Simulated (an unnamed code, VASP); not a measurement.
Two plane-wave programs on Y8CO

File INCAR:

```
PREC     = Accurate       # precision mode
ENCUT    = 520            # plane-wave cutoff, eV
EDIFF    = 1E-6           # SCF threshold, eV
ISMEAR   = 0              # smearing method
SIGMA    = 0.1            # smearing width, eV
LREAL    = F              # projectors in reciprocal space
LASPH    = T              # aspherical terms in the spheres
NELM     = 100            # most SCF steps
ALGO     = Normal         # electronic algorithm
ISIF     = 2              # what is computed and relaxed
LWAVE    = F              # write WAVECAR
LCHARG   = F              # write CHGCAR
LDIPOL   = T            
IDIPOL   = 3            
DIPOL    = 0.5 0.5 0.317
GGA      = PE             # functional
NBANDS   = 60             # bands
```

Contents of KPOINTS:

```
Automatic mesh
0
Gamma
  4 5 1
```

Contents of POSCAR:

```
Y8CO
1.0
    7.3129608291      0.0000000000      0.0000000000
    0.0000000000      5.6740148963      0.0000000000
    0.0000000000      0.0000000000     21.9980757826
Y C O
8 1 1
Direct
    0.0000000000      0.7500000000      0.1818340858
    0.5000000000      0.7500000000      0.1818340858
    0.2500000000      0.2500000000      0.2298171451
    0.7500000000      0.2500000000      0.2298171451
    0.2500000000      0.7500000000      0.3130925676
    0.7500000000      0.7500000000      0.3130925676
    0.0000000000      0.2500000000      0.3635806996
    0.5000000000      0.2500000000      0.3635806996
    0.5000000000      0.2500000000      0.4708628102
    0.5000000000      0.2500000000      0.5235946951
```

Input for the unnamed code:

```yaml
crystal:
  lattice:
    - [7.3129608291, 0.0, 0.0]
    - [0.0, 5.6740148963, 0.0]
    - [0.0, 0.0, 21.9980757826]
  atoms:
    - { symbol: "Y", position: [0.0, 0.75, 0.1818340858] }
    - { symbol: "Y", position: [0.5, 0.75, 0.1818340858] }
    - { symbol: "Y", position: [0.25, 0.25, 0.2298171451] }
    - { symbol: "Y", position: [0.75, 0.25, 0.2298171451] }
    - { symbol: "Y", position: [0.25, 0.75, 0.3130925676] }
    - { symbol: "Y", position: [0.75, 0.75, 0.3130925676] }
    - { symbol: "Y", position: [0.0, 0.25, 0.3635806996] }
    - { symbol: "Y", position: [0.5, 0.25, 0.3635806996] }
    - { symbol: C, position: [0.5, 0.25, 0.4708628102] }
    - { symbol: O, position: [0.5, 0.25, 0.5235946951] }
basis:
  ecutwfc: 420
kpoints:
  mp_grid: { grid: [4, 5, 1] }
hamiltonian:
  xc: pbe
scf:
  occupations: { method: gaussian, width: 0.1 }
output:
  forces: true
  eigenvalues: true
efield:
  axis: 3
  dipole_correction: true
  ramp_width: 0.04
```

Alike in both runs: task single point; functional PBE; k mesh 4 × 5 × 1; occupations gaussian, width 0.1 eV; no spin polarisation.

|  | VASP | unnamed code |
| --- | --- | --- |
| version | VASP 6.6.1 | unnamed code |
| potentials or method | VASP PAW PBE potentials, release 64 (Y_sv, C, O) | scalar-relativistic, plane waves, PAW |
| plane-wave cutoff (eV) | 520 | 420 |
| valence electrons in the cell | 98 | 98 |

VASP gave:

```
gap on the k mesh at the Fermi level (eV) : none
rms of the force components (eV/Å)        : 0.131
```

Problem. Estimate the unnamed code's values.

Solution. gap on the k mesh at the Fermi level (eV): none; rms of the force components (eV/Å): 0.238.

Atom by atom the forces differ by 0.206 eV/Å (rms over components). A gap of «none» marks a metal or a gap that the smearing closes. One of these differences is far larger than is usual between the two programs; its cause wasn't traced.

Noted on VASP's run: the standard files for N, O and F lose accuracy on very short bonds.

Cost of the runs:

- unnamed code: 7.5 s of wall time on 4 threads of an Intel Xeon Platinum 8488C (Sapphire Rapids), started by `dft run input.yaml --threads 4 --pin off --max-ram 12288MiB --backend cpu --events-out ev --progress --plain --runs-dir out`.

Each run was timed once on a host shared with other jobs, which can slow it. A time includes anything else that the run computed. The unnamed code was a development build. These times show the scale of the cost.
